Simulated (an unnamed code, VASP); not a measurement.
**Te2Mo in VASP and in the unnamed code**

```
Te Mo
1.0
     3.45890    0.00000    0.00000
    -1.72945    2.99549    0.00000
     0.00000    0.00000   13.86791
Te Mo
4 2
Direct
  0.33333 0.66667 0.61898
  0.66667 0.33333 0.11898
  0.33333 0.66667 0.88102
  0.66667 0.33333 0.38102
  0.33333 0.66667 0.25000
  0.66667 0.33333 0.75000
```

Change from the starting cell: volume scaled by 0.970, atoms relaxed by PAW.

Alike in both runs: functional PBEsol; k mesh 6 × 6 × 2; no spin polarisation.

The unnamed code relaxed the structure, and its values are those at the end. VASP's run is a single point on that final structure, the one shown.

|  | VASP | unnamed code |
| --- | --- | --- |
| version | VASP 6.6.1 | unnamed code |
| potentials or method | VASP PAW PBE potentials, release 64 (Te, Mo_sv) | PAW with the unnamed code's default frozen-core files, scalar-relativistic |
| plane-wave cutoff (eV) | 520 | 420 |
| occupations | gaussian, width 0.01 eV | fixed |
| valence electrons in the cell | 52 | 92 |

```csv
,VASP,unnamed code,unnamed code less VASP
gap on the k mesh at the Fermi level (eV),0.81,0.80,-0.006
pressure (GPa),1.6,1.4,-0.14
rms of the force components (eV/Å),0.013,0.001,-0.0126
```

VASP's potentials were made for PBE, not for PBEsol. VASP's potentials hold 52 valence electrons a cell and the unnamed code's 92, so a difference there can come from the potentials and not from the codes. The unnamed code's warnings: stress scf threshold loose.

Neither program's run includes spin-orbit coupling.

How long it took:

|  | VASP | unnamed code |
| --- | --- | --- |
| wall time | not given | 12 s |
| run on | 1 core | 2 threads |
| processor | Intel Xeon Platinum 8259CL (Skylake/Cascade Lake) | Arm Neoverse V1 |
| launch command | `mpirun -np 1 vasp_std > vasp.out` | `dft run input.yaml --threads 2 --pin off --max-ram 6144MiB --backend cpu --events-out ev --progress --plain --runs-dir out` |

Each run was timed once on a shared host, so it is rough. The unnamed code's time covers its whole relaxation, of 5 steps. The unnamed code was a development build.
